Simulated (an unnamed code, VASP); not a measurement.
# W in VASP and in the unnamed code

The input INCAR:

```
ALGO = Normal
DIPOL = 0.5 0.5 0.500
EDIFF = 1E-6
ENCUT = 520
GGA = PS
IDIPOL = 3
ISIF = 2
ISMEAR = 1
KPAR = 4
LASPH = True
LCHARG = True
LDIPOL = True
LREAL = False
LVACPOTAV = True
LVHAR = True
LWAVE = False
NBANDS = 73
NELM = 60
PREC = Accurate
SIGMA = 0.1
```

Contents of KPOINTS:

```
k-points
0
Gamma
  17 17 1
```

The input POSCAR:

```
W
1.0
    3.1544505420      0.0000000000      0.0000000000
    0.0000000000      3.1544505420      0.0000000000
    0.0000000000      0.0000000000     28.6178021660
W
9
Direct
    0.0000000000      0.0000000000      0.2795462752
    0.5000000000      0.5000000000      0.3346597064
    0.0000000000      0.0000000000      0.3897731376
    0.5000000000      0.5000000000      0.4448865688
    0.0000000000      0.0000000000      0.5000000000
    0.5000000000      0.5000000000      0.5551134312
    0.0000000000      0.0000000000      0.6102268624
    0.5000000000      0.5000000000      0.6653402936
    0.0000000000      0.0000000000      0.7204537248
```

Input for the unnamed code:

```yaml
crystal:
  lattice:
    - [3.154450542, 0.0, 0.0]
    - [0.0, 3.154450542, 0.0]
    - [0.0, 0.0, 28.617802166]
  atoms:
    - { symbol: W, position: [0.0, 0.0, 0.2795462752] }
    - { symbol: W, position: [0.5, 0.5, 0.3346597064] }
    - { symbol: W, position: [0.0, 0.0, 0.3897731376] }
    - { symbol: W, position: [0.5, 0.5, 0.4448865688] }
    - { symbol: W, position: [0.0, 0.0, 0.5] }
    - { symbol: W, position: [0.5, 0.5, 0.5551134312] }
    - { symbol: W, position: [0.0, 0.0, 0.6102268624] }
    - { symbol: W, position: [0.5, 0.5, 0.6653402936] }
    - { symbol: W, position: [0.0, 0.0, 0.7204537248] }
kpoints:
  mp_grid: { grid: [17, 17, 1] }
scf:
  occupations: { method: cold, width: 0.1 }
hamiltonian:
  xc: pbesol
  pseudopotentials: { kind: paw, paw: { folder: soft_1 } }
output:
  forces: true
  stress: false
  populations: false
efield:
  axis: 3
  dipole_correction: true
```

Alike in both runs: task single point; functional PBEsol; k mesh 17 × 17 × 1; no spin polarisation.

```csv
,VASP,unnamed code
version,VASP 6.6.1,unnamed code
potentials or method,"VASP PAW PBE potentials, release 64 (W_sv)","plane-wave PAW, scalar-relativistic"
plane-wave cutoff (eV),520,420
occupations,"methfessel-paxton of order 1, width 0.1 eV","cold, width 0.1 eV"
valence electrons in the cell,126,126
```

|  | VASP | unnamed code | unnamed code less VASP |
| --- | --- | --- | --- |
| rms of the force components (eV/Å) | 0.651 | 0.654 | +0.0030 |
| work function, face that differs most (eV) | 4.31 | 4.31 | +0.008 |

VASP's potentials were made for PBE, not for PBEsol, and the unnamed code warns of the same on its side. Atom by atom the forces differ by 0.009 eV/Å (rms over components).

Spin-orbit coupling is off throughout.

Time and hardware:

|  | VASP | unnamed code |
| --- | --- | --- |
| wall time | not given | 70 s |
| run on | 4 cores (one MPI rank each) | 2 threads |
| processor | Intel Xeon Platinum 8259CL (Skylake/Cascade Lake) | Intel Xeon at 2.3 GHz |
| launch command | `mpirun -np 4 vasp_std > vasp.out` | `dft run input.yaml --threads 2 --pin off --max-ram 4096MiB --backend cpu --events-out ev --progress --plain --runs-dir out` |

Each run was timed once on a shared host, so it is rough. A time includes anything else that the run computed. The unnamed code was a development build.
